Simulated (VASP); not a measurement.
# WS2 (n.pb) in VASP: single point with PBEsol

Aim: the single point of WS2 (n.pb) with PBEsol.

All numbers are computed with VASP 6.6.1; they aren't measurements. Logs are shortened: lines on timing, memory, paths and dates and some standing lists are left out, and cuts for length are marked.

## Step 1: The cell of the first run

The cell holds a slab with vacuum, 3 atoms: a = 3.146 Å, b = 3.146 Å, c = 25.328 Å, α = 90.00°, β = 90.00°, γ = 120.00°.

## Step 2: Single point, PBEsol

The input, INCAR:

```
PREC     = Accurate       # precision mode
ENCUT    = 400            # plane-wave cutoff, eV
EDIFF    = 1E-6           # SCF threshold, eV
ISMEAR   = 0              # smearing method
SIGMA    = 0.04           # smearing width, eV
LREAL    = F              # projectors in reciprocal space
LASPH    = T              # aspherical terms in the spheres
NELM     = 120            # most SCF steps
ALGO     = Normal         # electronic algorithm
ISIF     = 2              # what is computed and relaxed
LWAVE    = F              # write WAVECAR
LCHARG   = F              # write CHGCAR
LDIPOL   = T            
IDIPOL   = 3            
DIPOL    = 0.5 0.5 0.637
GGA      = PS             # functional
NBANDS   = 20             # bands
GGA_COMPAT= F            
NELMDL   = -8
```

The input, KPOINTS:

```
regular mesh
0
Gamma
  12 12 1
```

The input, POSCAR:

```
WS2
1.0
    3.1458462041      0.0000000000      0.0000000000
   -1.5729231020      2.7243827292      0.0000000000
    0.0000000000      0.0000000000     25.3284903968
S W
2 1
Direct
    0.6666666667      0.3333333333      0.5740974829
    0.6666666667      0.3333333333      0.6993221959
    0.0000000000      1.0000000000      0.6376387868
```

Potentials or basis: VASP PAW PBE potentials, release 64 (S, W_sv).

Command:

```
> cat potpaw_PBE.64/S/POTCAR potpaw_PBE.64/W_sv/POTCAR > POTCAR
> mpirun -np 1 vasp_std > vasp.out
```

OUTCAR:

```text
PREC = Accurate
   ENCUT = 400
   EDIFF = 1E-6
   ISMEAR = 0
   LREAL = F
   LASPH = T
   NELM = 120
   ISIF = 2
   GGA = PS
   NELMDL = -8

 ion  position               nearest neighbor table
   1  0.667  0.333  0.574-   3 2.43   3 2.43   3 2.43
   2  0.667  0.333  0.699-   3 2.40   3 2.40   3 2.40
   3  0.000  0.000  0.638-   2 2.40   2 2.40   2 2.40   1 2.43   1 2.43   1 2.43

  LATTYP: Found a hexagonal cell.
 ALAT       =     3.1458462041
 C/A-ratio  =     8.0514077147

  Lattice vectors:

 A1 = (   3.1458462041,   0.0000000000,   0.0000000000)
 A2 = (  -1.5729231020,   2.7243827292,   0.0000000000)
 A3 = (   0.0000000000,   0.0000000000,  25.3284903968)

Analysis of symmetry for initial positions (statically):
=====================================================================
 Subroutine PRICEL returns:
 Original cell was already a primitive cell.

 Routine SETGRP: Setting up the symmetry group for a
 hexagonal supercell.

 Subroutine GETGRP returns: Found  6 space group operations
 (whereof  6 operations were pure point group operations)
 out of a pool of 24 trial point group operations.

The static configuration has the point symmetry C_3v.

Analysis of symmetry for dynamics (positions and initial velocities):
=====================================================================
 Subroutine PRICEL returns:
 Original cell was already a primitive cell.

 Routine SETGRP: Setting up the symmetry group for a
 hexagonal supercell.

 Subroutine GETGRP returns: Found  6 space group operations
 (whereof  6 operations were pure point group operations)
 out of a pool of 24 trial point group operations.

The dynamic configuration has the point symmetry C_3v.

 Subroutine INISYM returns: Found  6 space group operations
 (whereof  6 operations are pure point group operations),
 and found     1 'primitive' translations

----------------------------------------------------------------------------------------

                                     Primitive cell

  volume of cell :     217.0776

  direct lattice vectors                    reciprocal lattice vectors
     3.145846204  0.000000000  0.000000000     0.317879494  0.183527812  0.000000000
    -1.572923102  2.724382729  0.000000000     0.000000000  0.367055623  0.000000000
     0.000000000  0.000000000 25.328490397     0.000000000  0.000000000  0.039481232

[... 82 lines left out ...]
   NSW    =      0    number of steps for IOM
   IBRION =     -1    ionic relax: 0-MD 1-quasi-New 2-CG
   NFREE  =      0    steps in history (QN), initial steepest desc. (CG)
   ISIF   =      2    stress and relaxation
   ISYM   =      2    0-nonsym 1-usesym 2-fastsym
   POTIM  = 0.5000    time-step for ionic-motion
   TEBEG  =    0.0;   TEEND  =   0.0 temperature during run
   PSTRESS=    0.0 pullay stress
   NELECT =      26.0000    total number of electrons
   NUPDOWN=      -1.0000    fix difference up-down
   EMIN   =  10.00;   EMAX   =-10.00  energy-range for DOS
   EFERMI =   0.00;   METHOD = LEGACY
   ISMEAR =     0;   SIGMA  =   0.04  broadening in eV -4-tet -1-fermi 0-gaus
   EFERMI_NEDOS =   21; number of points for ismear=-14 and -15
   IALGO  =     38    algorithm
   IMIX   =      4    mixing-type and parameters
     AMIX     =   0.40;   BMIX     =  1.00
     AMIX_MAG =   1.60;   BMIX_MAG =  1.00
  volume/ion in A,a.u.               =      72.36       488.30
  Fermi-wavevector in a.u.,A,eV,Ry     =   0.806977  1.524965  8.860268  0.651211
  Thomas-Fermi vector in A             =   1.915510
   LORBIT       =      0    0 simple, 1 ext, 2 COOP (PROOUT), +10 PAW based schemes
   GGA     = PS    functional components
   LHFCALC =     F    Hartree Fock is set to
   AEXX    =    0.0000 exact exchange contribution
   IVDW    =     0    specifies the selected vdW correction
   LEPSILON=     F    determine dielectric tensor
   LRPA    =     F    only Hartree local field effects (RPA)
 non-spin polarized calculation
 Gauss-broadening in eV      SIGMA  =   0.04
  energy-cutoff  :      400.00
  volume of cell :      217.08
 maximum number of plane-waves:      3962
 NGX is ok and might be reduce to    24
   NGX = 11   NGY = 11   NGZ = 83

 dipolmoment           0.000000      0.000000     -0.001343 electrons x Angstroem

 number of electron      25.9999998 magnetization

 dipolmoment           0.000000      0.000000      0.001137 electrons x Angstroem

 Free energy of the ion-electron system (eV)
  ---------------------------------------------------
  ext. energy  EPLUGINS =         0.00000000
  ---------------------------------------------------
  free energy    TOTEN  =       -25.23224842 eV

  energy without entropy =      -25.23224842  energy(sigma->0) =      -25.23224842

 E-fermi :  -2.2129     XC(G=0):  -3.1080

 val. band max:       -2.6289852074   @ k =   0.3333   0.3333   0.0000
 cond. band min:      -0.6889636551   @ k =   0.1667   0.1667   0.0000
 fundamental gap:      1.9400215523
 Fermi energy:        -2.2129251809

 k-point     1 :       0.0000    0.0000    0.0000
  band No.  band energies     occupation
      1     -76.5683      2.00000
      2     -40.8366      2.00000
      3     -40.6376      2.00000
      4     -40.6376      2.00000
      5     -17.4593      2.00000
      6     -15.8399      2.00000
[... 426 lines left out ...]
     19       4.5586      0.00000
     20       6.7158      0.00000

------------------------ aborting loop because EDIFF is reached ----------------------------------------

 vacuum level on the upper side and lower side of the slab       (xc-potential included)         0.001        -0.022

  FORCE on cell =-STRESS in cart. coord.  units (eV):
  Direction    XX          YY          ZZ          XY          YZ          ZX
  --------------------------------------------------------------------------------------
  -------------------------------------------------------------------------------------
  Total       -0.3798383     -0.3798383     -1.1468204     -0.0000000     -0.0000000      0.0000000
  in kB       -2.8034603     -2.8034603     -8.4643010     -0.0000000     -0.0000000      0.0000000
  external PRESSURE =      -4.6904072 kB  Pullay stress =       0.0000000 kB

 VOLUME and BASIS-vectors are now :
 -----------------------------------------------------------------------------
  energy-cutoff  :      400.00
  volume of cell :      217.08
      direct lattice vectors                 reciprocal lattice vectors
     3.145846204  0.000000000  0.000000000     0.317879494  0.183527812  0.000000000
    -1.572923102  2.724382729  0.000000000     0.000000000  0.367055623  0.000000000
     0.000000000  0.000000000 25.328490397     0.000000000  0.000000000  0.039481232

 POSITION                                       TOTAL-FORCE (eV/Angst)
 -----------------------------------------------------------------------------------
      1.57292      0.90813     14.54102         0.000000      0.000000      0.726276
      1.57292      0.90813     17.71278        -0.000000      0.000000      0.030051
      0.00000      0.00000     16.15043        -0.000000     -0.000000     -0.756326
 -----------------------------------------------------------------------------------
    total drift:                               -0.000000      0.000000      0.000446

  FREE ENERGIE OF THE ION-ELECTRON SYSTEM (eV)
  ---------------------------------------------------
  free  energy   TOTEN  =       -25.2322484224 eV

  energy  without entropy=      -25.2322484224  energy(sigma->0) =      -25.23224842

 vacuum level on the upper side and lower side of the slab         3.047         3.023
```

OSZICAR:

```text
N       E                     dE             d eps       ncg     rms          rms(c)
DAV:   1     0.160848134122E+03    0.16085E+03   -0.12098E+04   912   0.834E+02
DAV:   2    -0.125274686480E+02   -0.17338E+03   -0.16929E+03  1040   0.218E+02
DAV:   3    -0.263199585475E+02   -0.13792E+02   -0.13717E+02  1032   0.618E+01
[... 18 lines left out ...]
DAV:  22    -0.252322301345E+02   -0.28739E-04   -0.80385E-07   824   0.273E-03    0.125E-03
DAV:  23    -0.252322411393E+02   -0.11005E-04   -0.26883E-07   724   0.134E-03    0.777E-04
DAV:  24    -0.252322465610E+02   -0.54218E-05   -0.17553E-07   736   0.114E-03    0.377E-04
DAV:  25    -0.252322480012E+02   -0.14402E-05   -0.24059E-08   608   0.471E-04    0.159E-04
DAV:  26    -0.252322484224E+02   -0.42120E-06   -0.65177E-09   548   0.234E-04
   1 F= -.25232248E+02 E0= -.25232248E+02  d E =-.323076E-50
```

stdout:

```text
POSCAR found type information on POSCAR S W
 POSCAR found :  2 types and       3 ions
 scaLAPACK will be used
 -----------------------------------------------------------------------------
|                                                                             |
|                                                                             |
|     You enforced a specific xc type in the INCAR file but a different       |
|     I HOPE YOU KNOW WHAT YOU ARE DOING!                                     |
|                                                                             |
 -----------------------------------------------------------------------------

 LDA part: xc-table for (Slater+PW92), standard interpolation
 POSCAR, INCAR and KPOINTS ok, starting setup
 FFT: planning ... GRIDC
 FFT: planning ... GRID_SOFT
 FFT: planning ... GRID
 WAVECAR not read
 entering main loop
```

It took 2 min on 1 thread of AMD EPYC 7R43 (Zen 3), shared host; peak memory 0.26 GiB.

What came out:

* Free energy: -25.2322 eV
* Largest force: 0.756 eV/Å
* Band gap on the k mesh: 1.94 eV, indirect (least direct gap 1.99 eV)

Forces in eV/Å, atoms in the order of the input:
```
S    0.000  0.000  0.726
S    0.000  0.000  0.030
W    0.000  0.000 -0.756
```

Levels at points of the mesh, in eV from the valence-band top:
```csv
k point,band 10,band 11,band 12,band 13,band 14,band 15,band 16,band 17
"(0.00, 0.00, 0.00)",-2.26,-1.49,-1.49,-0.21,2.93,2.93,3.14,3.14
"(0.50, 0.00, 0.00)",-3.36,-2.25,-1.14,-0.98,3.02,3.38,4.03,4.76
```

Caveat: the PAW data sets were made with another functional, which shifts forces and pressure a little; spin-orbit coupling is left out, which moves the levels of the heavy elements.
